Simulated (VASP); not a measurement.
Input of a VASP 6.6.1 run:

File INCAR:

```
ALGO = Fast
EDIFF = 1E-6
ENCUT = 520
GGA = PE
ISIF = 2
ISMEAR = 0
LASPH = T
LCHARG = T
LELF = T
LREAL = F
LVHAR = T
LWAVE = F
NBANDS = 50
NELM = 80
PREC = Accurate
SIGMA = 0.2
```

The input KPOINTS:

```
k-points
0
Gamma
  6 6 2
```

File POSCAR:

```
In2Ga3As3
1.0
    4.1598787789     -0.0000752714      0.0003800098
   -0.0000769408      4.1588371949     -0.0002385620
    0.0000073834      0.0006511304     12.6614252458
In Ga As
2 3 3
Direct
    0.4999144520     -0.0001255333      0.8715899926
   -0.0001174437      0.5004093729      0.1284545898
    0.0002138381      0.4997824866      0.6293648716
    0.5001156963     -0.0000592169      0.3706074224
   -0.0000293994      0.9998687419      0.4999852175
    0.5001624219      0.4998730650      0.7406378686
    0.4998574314      0.4999228336      0.2593532545
    0.9998830033      0.0003282502      0.0000067831
```

Potentials or basis: VASP PAW PBE potentials, release 64 (In_d, Ga_d, As).

Launch:

```bash
$ cat potpaw_PBE.64/In_d/POTCAR potpaw_PBE.64/Ga_d/POTCAR potpaw_PBE.64/As/POTCAR > POTCAR
$ mpirun -np 1 vasp_std > vasp.out
```

Predict the band gap on the k mesh.

zero (bands 40 and 41 overlap by 2.47 eV).

Estimate the largest force.

0.016 eV/Å.

Predict the pressure.

0.1 GPa.

Forces in eV/Å, atoms in the order of the input:
```
In   0.000  0.000  0.000
In   0.000 -0.002 -0.001
Ga   0.000  0.001 -0.011
Ga  -0.001 -0.001  0.016
Ga   0.000  0.000 -0.001
As   0.000  0.000  0.011
As   0.000  0.002 -0.013
As   0.000  0.000  0.000
```

Caveat: spin-orbit coupling is left out, which moves the levels of the heavy elements.

Run time: the PBE single point behind this (8 atoms in its input) took 5.3 min on one MPI rank of Intel Xeon 6975P-C (Granite Rapids). The host was shared with other jobs, which can slow a run.
